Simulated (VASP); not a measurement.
# Y2Si3O (P6/mmm) in VASP: a series of runs

The runs below take Y2Si3O through single point, relaxation of cell and atoms, with PBE.

Everything below comes from runs of VASP 6.6.1. Logs are shortened: lines on timing, memory, paths and dates and some standing lists are left out, and cuts for length are marked.

## (1) The cell of the first run

The structure is hexagonal, space group P6/mmm (No. 191). The conventional cell has a = 5.003 Å, b = 5.003 Å, c = 5.230 Å, α = 90.00°, β = 90.00°, γ = 120.00°. Y (site symmetry -6m2) has 3 Y at 2.89 Å and 3 O at 2.89 Å and 6 Si at 2.99 Å within 3.8 Å. Si (site symmetry mmm) has 4 Si at 2.50 Å and 4 Y at 2.99 Å within 3.3 Å. O (site symmetry 6/mmm) has 6 Y at 2.89 Å and 12 Si at 3.62 Å within 3.8 Å.

The cell was generated, and may not be a known phase.

## (2) Single point, PBE, collinear spin, ferromagnetic start

File INCAR:

```
SYSTEM = Y2Si3O
  PREC = Accurate
  ENCUT = 520
  EDIFF = 1E-7
  ISMEAR = 0
  SIGMA = 0.1
  LREAL = .False.
  LASPH = .True.
  NELM = 150
  ALGO = Normal
  ISIF = 2
  LWAVE = .False.
  LCHARG = .False.
  ISPIN = 2
  MAGMOM = 0 0 0 0 0 1
  LORBIT = 11
  LMAXMIX = 4
  GGA = PE
  NBANDS = 33
```

File KPOINTS:

```
regular mesh
0
Gamma
  3 3 6
  0 0 0
```

File POSCAR:

```
Y2Si3O
1.0
    5.0027795750     -0.0000000025      0.0000000000
   -2.5013897854      4.3325342027      0.0000000000
    0.0000000000      0.0000000000      5.2301114570
Y Si O
2 3 1
Direct
    0.3333333333      0.6666666667      0.0000000000
    0.6666666667      0.3333333333      0.0000000000
    0.5000000000      0.0000000000      0.5000000000
    0.0000000000      0.5000000000      0.5000000000
    0.5000000000      0.5000000000      0.5000000000
    0.0000000000      0.0000000000      0.0000000000
```

Potentials or basis: VASP PAW PBE potentials, release 64 (Y_sv, Si, O).

The run is started by

```
> cat potpaw_PBE.64/Y_sv/POTCAR potpaw_PBE.64/Si/POTCAR potpaw_PBE.64/O/POTCAR > POTCAR
> mpirun -np 1 vasp_std > vasp.out
```

OUTCAR:

```text
SYSTEM = Y2Si3O
   PREC = Accurate
   ENCUT = 520
   EDIFF = 1E-7
   ISMEAR = 0
   LREAL = .False.
   LASPH = .True.
   NELM = 150
   ISIF = 2
   ISPIN = 2
   LORBIT = 11
   GGA = PE

 ion  position               nearest neighbor table
   1  0.333  0.667  0.000-   2 2.89   2 2.89   6 2.89   6 2.89   6 2.89   2 2.89   4 2.99   4 2.99
                             3 2.99   3 2.99   5 2.99   5 2.99
   2  0.667  0.333  0.000-   1 2.89   1 2.89   6 2.89   6 2.89   6 2.89   1 2.89   4 2.99   4 2.99
                             3 2.99   3 2.99   5 2.99   5 2.99
   3  0.500  0.000  0.500-   4 2.50   4 2.50   5 2.50   5 2.50   1 2.99   2 2.99   1 2.99   2 2.99

   4  0.000  0.500  0.500-   3 2.50   3 2.50   5 2.50   5 2.50   1 2.99   2 2.99   1 2.99   2 2.99

   5  0.500  0.500  0.500-   4 2.50   4 2.50   3 2.50   3 2.50   1 2.99   2 2.99   1 2.99   2 2.99

   6  0.000  0.000  0.000-   1 2.89   2 2.89   2 2.89   1 2.89   2 2.89   1 2.89

  LATTYP: Found a hexagonal cell.
 ALAT       =     5.0027795750
 C/A-ratio  =     1.0454411150

  Lattice vectors:

 A1 = (   5.0027795750,  -0.0000000025,   0.0000000000)
 A2 = (  -2.5013897854,   4.3325342027,   0.0000000000)
 A3 = (   0.0000000000,   0.0000000000,   5.2301114570)

Analysis of symmetry for initial positions (statically):
=====================================================================
 Subroutine PRICEL returns:
 Original cell was already a primitive cell.

 Routine SETGRP: Setting up the symmetry group for a
 hexagonal supercell.

 Subroutine GETGRP returns: Found 24 space group operations
 (whereof 24 operations were pure point group operations)
 out of a pool of 24 trial point group operations.

The static configuration has the point symmetry D_6h.

Analysis of symmetry for dynamics (positions and initial velocities):
=====================================================================
 Subroutine PRICEL returns:
 Original cell was already a primitive cell.

 Routine SETGRP: Setting up the symmetry group for a
 hexagonal supercell.

 Subroutine GETGRP returns: Found 24 space group operations
 (whereof 24 operations were pure point group operations)
 out of a pool of 24 trial point group operations.

The dynamic configuration has the point symmetry D_6h.

Analysis of structural, dynamic, and magnetic symmetry:
=====================================================================
 Subroutine PRICEL returns:
 Original cell was already a primitive cell.

 Routine SETGRP: Setting up the symmetry group for a
 hexagonal supercell.

 Subroutine GETGRP returns: Found 24 space group operations
 (whereof 24 operations were pure point group operations)
 out of a pool of 24 trial point group operations.

The overall configuration has the point symmetry D_6h.

 Subroutine INISYM returns: Found 24 space group operations
 (whereof 24 operations are pure point group operations),
 and found     1 'primitive' translations

----------------------------------------------------------------------------------------

                                     Primitive cell

  volume of cell :     113.3612

  direct lattice vectors                    reciprocal lattice vectors
     5.002779575 -0.000000003  0.000000000     0.199888879  0.115405898  0.000000000
    -2.501389785  4.332534203  0.000000000     0.000000000  0.230811796  0.000000000
     0.000000000  0.000000000  5.230111457     0.000000000  0.000000000  0.191200514

  length of vectors
     5.002779575  5.002779575  5.230111457     0.230811796  0.230811796  0.191200514

  position of ions in fractional coordinates (direct lattice)
     0.333333333  0.666666667  0.000000000
     0.666666667  0.333333333  0.000000000
     0.500000000  0.000000000  0.500000000
     0.000000000  0.500000000  0.500000000
     0.500000000  0.500000000  0.500000000
     0.000000000  0.000000000  0.000000000

  ion indices of the primitive-cell ions
   primitive index   ion index
                 1           1
                 2           2
                 3           3
                 4           4
                 5           5
                 6           6

----------------------------------------------------------------------------------------

 KPOINTS: regular mesh

Automatic generation of k-mesh.
 Grid dimensions read from file:
 generate k-points for:    3    3    6

 Generating k-lattice:

  Cartesian coordinates                     Fractional coordinates (reciprocal lattice)
     0.066629626  0.038468633  0.000000000     0.333333333 -0.000000000  0.000000000
     0.000000000  0.076937265  0.000000000     0.000000000  0.333333333  0.000000000
     0.000000000  0.000000000  0.031866752     0.000000000  0.000000000  0.166666667

  Length of vectors
     0.076937265  0.076937265  0.031866752

  Shift w.r.t. Gamma in fractional coordinates (k-lattice)
     0.000000000  0.000000000  0.000000000

 Subroutine IBZKPT returns following result:
 ===========================================

 Found     12 irreducible k-points:

 Following reciprocal coordinates:
            Coordinates               Weight
  0.000000  0.000000  0.000000      1.000000
  0.333333  0.000000  0.000000      6.000000
  0.333333  0.333333  0.000000      2.000000
  0.000000  0.000000  0.166667      2.000000
  0.333333  0.000000  0.166667     12.000000
  0.333333  0.333333  0.166667      4.000000
  0.000000  0.000000  0.333333      2.000000
  0.333333  0.000000  0.333333     12.000000
  0.333333  0.333333  0.333333      4.000000
  0.000000  0.000000  0.500000      1.000000
  0.333333  0.000000  0.500000      6.000000
  0.333333  0.333333  0.500000      2.000000
   k-points           NKPTS =     12   k-points in BZ     NKDIM =     12   number of bands    NBANDS=     33
   number of dos      NEDOS =    301   number of ions     NIONS =      6
   total plane-waves  NPLWV =  64000
   dimension x,y,z NGX =    40 NGY =   40 NGZ =   40
   dimension x,y,z NGXF=    80 NGYF=   80 NGZF=   80
   ions per type =               2   3   1
   NGX,Y,Z   is equivalent  to a cutoff of  13.29, 13.29, 12.71 a.u.
   NGXF,Y,Z  is equivalent  to a cutoff of  26.58, 26.58, 25.43 a.u.
 SYSTEM =  Y2Si3O
   PREC   = accura    normal or accurate (medium, high low for compatibility)
   ISTART =      0    job   : 0-new  1-cont  2-samecut
   ICHARG =      2    charge: 1-file 2-atom 10-const
   ISPIN  =      2    spin polarized calculation?
   LNONCOLLINEAR =      F non collinear calculations
   LSORBIT =      F    spin-orbit coupling
   LASPH  =      T    aspherical Exc in radial PAW
   ENCUT  =  520.0 eV  38.22 Ry    6.18 a.u.   9.30  9.30  9.72*2*pi/ulx,y,z
   NELM   =    150;   NELMIN=  2; NELMDL= -5     # of ELM steps
   EDIFF  = 0.1E-06   stopping-criterion for ELM
   LREAL  =      F    real-space projection
   EDIFFG = 0.1E-05   stopping-criterion for IOM
   NSW    =      0    number of steps for IOM
   IBRION =     -1    ionic relax: 0-MD 1-quasi-New 2-CG
   NFREE  =      0    steps in history (QN), initial steepest desc. (CG)
   ISIF   =      2    stress and relaxation
   ISYM   =      2    0-nonsym 1-usesym 2-fastsym
   POTIM  = 0.5000    time-step for ionic-motion
   TEBEG  =    0.0;   TEEND  =   0.0 temperature during run
   PSTRESS=    0.0 pullay stress
   NELECT =      40.0000    total number of electrons
   NUPDOWN=      -1.0000    fix difference up-down
   EMIN   =  10.00;   EMAX   =-10.00  energy-range for DOS
   EFERMI =   0.00;   METHOD = LEGACY
   ISMEAR =     0;   SIGMA  =   0.10  broadening in eV -4-tet -1-fermi 0-gaus
   EFERMI_NEDOS =   21; number of points for ismear=-14 and -15
   IALGO  =     38    algorithm
   IMIX   =      4    mixing-type and parameters
     AMIX     =   0.40;   BMIX     =  1.00
     AMIX_MAG =   1.60;   BMIX_MAG =  1.00
  volume/ion in A,a.u.               =      18.89       127.50
  Fermi-wavevector in a.u.,A,eV,Ry     =   1.156840  2.186111 18.208396  1.338279
  Thomas-Fermi vector in A             =   2.293457
   LORBIT       =     11    0 simple, 1 ext, 2 COOP (PROOUT), +10 PAW based schemes
   GGA     = PE    functional components
   LHFCALC =     F    Hartree Fock is set to
   AEXX    =    0.0000 exact exchange contribution
   IVDW    =     0    specifies the selected vdW correction
   LEPSILON=     F    determine dielectric tensor
   LRPA    =     F    only Hartree local field effects (RPA)
 spin polarized calculation
 Gauss-broadening in eV      SIGMA  =   0.10
  energy-cutoff  :      520.00
  volume of cell :      113.36
 maximum number of plane-waves:      3079
 NGX is ok and might be reduce to    40

 number of electron      40.0000004 magnetization       0.0000046

 number of electron      40.0000004 magnetization      -0.0000829

 Free energy of the ion-electron system (eV)
  ---------------------------------------------------
  ext. energy  EPLUGINS =         0.00000000
  ---------------------------------------------------
  free energy    TOTEN  =       -34.95042986 eV

  energy without entropy =      -34.92144142  energy(sigma->0) =      -34.93593564

 E-fermi :   4.9730     XC(G=0): -10.2180

 val. band max:        4.9490715283   @ k =   0.3333   0.0000   0.3333
 cond. band min:       4.9979191668   @ k =   0.3333   0.0000   0.5000
 fundamental gap:      0.0488476385
 Fermi energy:         4.9729579093

 spin component 1

 k-point     1 :       0.0000    0.0000    0.0000
  band No.  band energies     occupation
      1     -37.5885      1.00000
      2     -37.2163      1.00000
      3     -18.1719      1.00000
      4     -18.1719      1.00000
      5     -17.5537      1.00000
      6     -17.1494      1.00000
[... 24 lines left out ...]
     31       9.8876      0.00000
     32      11.0424      0.00000

 k-point     2 :       0.3333    0.0000    0.0000
  band No.  band energies     occupation
      1     -37.5118      1.00000
      2     -37.2971      1.00000
      3     -18.2527      1.00000
      4     -17.9951      1.00000
      5     -17.4698      1.00000
      6     -17.2367      1.00000
[... 342 lines left out ...]
 k-point    12 :       0.3333    0.3333    0.5000
  band No.  band energies     occupation
      1     -37.4053      1.00000
      2     -37.4053      1.00000
      3     -18.3488      1.00000
      4     -17.5866      1.00000
      5     -17.5866      1.00000
      6     -17.3753      1.00000
[... 24 lines left out ...]
     31      11.3537      0.00000
     32      11.3537      0.00000
 Fermi energy:         4.9729579093

 spin component 2

 k-point     1 :       0.0000    0.0000    0.0000
  band No.  band energies     occupation
      1     -37.5884      1.00000
      2     -37.2163      1.00000
      3     -18.1719      1.00000
      4     -18.1719      1.00000
      5     -17.5537      1.00000
      6     -17.1494      1.00000
[... 24 lines left out ...]
     31       9.8876      0.00000
     32      11.0424      0.00000

 k-point     2 :       0.3333    0.0000    0.0000
  band No.  band energies     occupation
      1     -37.5118      1.00000
      2     -37.2971      1.00000
      3     -18.2527      1.00000
      4     -17.9951      1.00000
      5     -17.4698      1.00000
      6     -17.2367      1.00000
[... 342 lines left out ...]
 k-point    12 :       0.3333    0.3333    0.5000
  band No.  band energies     occupation
      1     -37.4053      1.00000
      2     -37.4053      1.00000
      3     -18.3488      1.00000
      4     -17.5866      1.00000
      5     -17.5866      1.00000
      6     -17.3753      1.00000
[... 24 lines left out ...]
     31      11.3537      0.00000
     32      11.3537      0.00000
 [bands above 32 left out]

------------------------ aborting loop because EDIFF is reached ----------------------------------------

  FORCE on cell =-STRESS in cart. coord.  units (eV):
  Direction    XX          YY          ZZ          XY          YZ          ZX
  --------------------------------------------------------------------------------------
  -------------------------------------------------------------------------------------
  Total       -0.0184827     -0.0184827     -0.0376533      0.0000000      0.0000000      0.0000000
  in kB       -0.2612234     -0.2612234     -0.5321691      0.0000000      0.0000000      0.0000000
  external PRESSURE =      -0.3515386 kB  Pullay stress =       0.0000000 kB

 VOLUME and BASIS-vectors are now :
 -----------------------------------------------------------------------------
  energy-cutoff  :      520.00
  volume of cell :      113.36
      direct lattice vectors                 reciprocal lattice vectors
     5.002779575 -0.000000003  0.000000000     0.199888879  0.115405898  0.000000000
    -2.501389785  4.332534203  0.000000000     0.000000000  0.230811796  0.000000000
     0.000000000  0.000000000  5.230111457     0.000000000  0.000000000  0.191200514

 POSITION                                       TOTAL-FORCE (eV/Angst)
 -----------------------------------------------------------------------------------
      0.00000      2.88836      0.00000         0.000000     -0.000000      0.000000
      2.50139      1.44418      0.00000        -0.000000      0.000000      0.000000
      2.50139     -0.00000      2.61506        -0.000000     -0.000000      0.000000
     -1.25069      2.16627      2.61506        -0.000000     -0.000000      0.000000
      1.25069      2.16627      2.61506        -0.000000     -0.000000      0.000000
      0.00000      0.00000      0.00000        -0.000000     -0.000000      0.000000
 -----------------------------------------------------------------------------------
    total drift:                                0.000000     -0.000000      0.000000

  FREE ENERGIE OF THE ION-ELECTRON SYSTEM (eV)
  ---------------------------------------------------
  free  energy   TOTEN  =       -34.9504298577 eV

  energy  without entropy=      -34.9214414152  energy(sigma->0) =      -34.93593564

 total charge

# of ion       s       p       d       f       tot
--------------------------------------------------
    1        2.190   6.308   1.219   0.048   9.764
    2        2.190   6.308   1.219   0.048   9.764
    3        0.791   0.851   0.000   0.000   1.642
    4        0.791   0.851   0.000   0.000   1.642
    5        0.791   0.851   0.000   0.000   1.642
    6        1.576   3.213   0.000   0.000   4.788
--------------------------------------------------
tot          8.328  18.382   2.438   0.095  29.244

 magnetization (x)

# of ion       s       p       d       f       tot
--------------------------------------------------
    1        0.000  -0.000  -0.000  -0.000  -0.000
    2        0.000  -0.000  -0.000  -0.000  -0.000
    3       -0.000  -0.000   0.000   0.000  -0.000
    4       -0.000  -0.000   0.000   0.000  -0.000
    5       -0.000  -0.000   0.000   0.000  -0.000
    6       -0.000  -0.000   0.000   0.000  -0.000
--------------------------------------------------
tot          0.000  -0.000  -0.000  -0.000  -0.000
```

Run time: 2.6 min. Hardware: 1 thread of AMD EPYC 7R13 (Zen 3), shared host; peak memory 0.29 GiB.

Results:

```yaml
Free_energy: -34.9504 eV
Pressure: 0.0 GPa
Band_gap_on_the_k_mesh: zero (filled and empty bands overlap)
Net_moment: 0.00 μB per cell
Valence_electrons_inside_the_program's_atomic_spheres: Y 9.76; Si 1.64; O 4.79
```

Levels at points of the mesh, in eV from the Fermi level:
Spin up:
```
           k point  band 16  band 17  band 18  band 19  band 20  band 21  band 22  band 23  band 24  band 25
(0.00, 0.00, 0.00)    -2.98    -1.22    -1.22    -1.12    -1.12    -0.46     0.06     2.59     2.59     2.85
(0.00, 0.00, 0.50)    -2.76    -2.07    -2.07    -1.30     0.69     0.84     0.84     1.24     3.12     3.12
```
Spin down:
```csv
k point,band 16,band 17,band 18,band 19,band 20,band 21,band 22,band 23,band 24,band 25
"(0.00, 0.00, 0.00)",-2.98,-1.22,-1.22,-1.12,-1.12,-0.46,0.06,2.59,2.59,2.85
"(0.00, 0.00, 0.50)",-2.76,-2.07,-2.07,-1.30,0.69,0.84,0.84,1.24,3.12,3.12
```

Caveat: the k points lie up to 0.48 Å⁻¹ apart, too coarse for converged energies and pressures of a metal.

## (3) Relaxation of cell and atoms, PBE

File INCAR:

```
SYSTEM = Y2Si3O
PREC = Accurate
ENCUT = 600
EDIFF = 1E-7
ISMEAR = 0
SIGMA = 0.1
LREAL = .FALSE.
LASPH = .TRUE.
NELM = 60
ALGO = Normal
ISIF = 3
LWAVE = .FALSE.
LCHARG = .FALSE.
GGA = PE
IBRION = 2
NSW = 90
EDIFFG = -0.04
```

File KPOINTS:

```
Automatic mesh
0
G
  6 6 4
  0 0 0
```

Changes to POSCAR since step 2:

```diff
@@ -2,4 +2,4 @@
 1.0
-    5.0027795750     -0.0000000025      0.0000000000
-   -2.5013897854      4.3325342027      0.0000000000
+    5.0027795750      0.0000000000      0.0000000000
+   -2.5013897875      4.3325342015      0.0000000000
     0.0000000000      0.0000000000      5.2301114570
```

Potentials or basis: VASP PAW PBE potentials, release 64 (Y_sv, Si, O).

The run is started by

```
> cat potpaw_PBE.64/Y_sv/POTCAR potpaw_PBE.64/Si/POTCAR potpaw_PBE.64/O/POTCAR > POTCAR
> mpirun -np 1 vasp_std > vasp.out
```

Wall time 2.6 min (1 thread of AMD EPYC 7R13 (Zen 3), shared host); peak memory 0.27 GiB.

It converged, with:

| Item | Value |
| --- | --- |
| Free energy | -35.3479 eV |
| Relaxed volume | 18.89 Å³/atom |
| Relaxed cell | a = 4.992 Å, b = 4.992 Å, c = 5.251 Å, α = 90.00°, β = 90.00°, γ = 120.00° |
| Space group after relaxing (to 0.1 Å) | P6/mmm (No. 191) |
| Energy gained by relaxing | 0.3 meV/atom |
| Ionic steps | 2 |
| Pressure after relaxing | -0.2 GPa |
| Band gap on the k mesh | zero (bands 20 and 21 overlap by 1.15 eV) |

Stress tensor (GPa, compression positive):
```
-0.22  0.00  0.00
 0.00 -0.22  0.00
 0.00  0.00 -0.05
```

The path:
```csv
step,energy change (eV),largest force (eV/Å),pressure (GPa),volume (Å³)
1,0.0000,0.0000,-0.01,113.36
2,-0.0018,0.0000,-0.17,113.35
```

Final structure:
```cif
data_structure
_symmetry_space_group_name_H-M 'P 1'
_symmetry_Int_Tables_number 1
_cell_length_a 4.9924
_cell_length_b 4.9924
_cell_length_c 5.2512
_cell_angle_alpha 90.000
_cell_angle_beta 90.000
_cell_angle_gamma 120.000
_cell_volume 113.35
loop_
_atom_site_label
_atom_site_type_symbol
_atom_site_fract_x
_atom_site_fract_y
_atom_site_fract_z
_atom_site_occupancy
Y1 Y 0.33333 0.66667 0.00000 1
Y2 Y 0.66667 0.33333 0.00000 1
Si1 Si 0.50000 0.00000 0.50000 1
Si2 Si 0.00000 0.50000 0.50000 1
Si3 Si 0.50000 0.50000 0.50000 1
O1 O 0.00000 0.00000 0.00000 1
```

Levels at points of the mesh, in eV from the Fermi level:
```
           k point  band 18  band 19  band 20  band 21  band 22  band 23
(0.00, 0.00, 0.00)    -1.28    -1.17    -1.17    -0.55    -0.04     2.47
(0.50, 0.00, 0.00)    -1.62    -0.41    -0.09     1.01     1.51     1.76
(0.00, 0.00, 0.50)    -2.09    -1.38     0.57     0.79     0.79     1.17
(0.50, 0.00, 0.50)    -0.78     0.24     0.36     0.82     1.37     1.65
```

The gap in the log of VASP goes by the Fermi energy; the results here count the filled bands.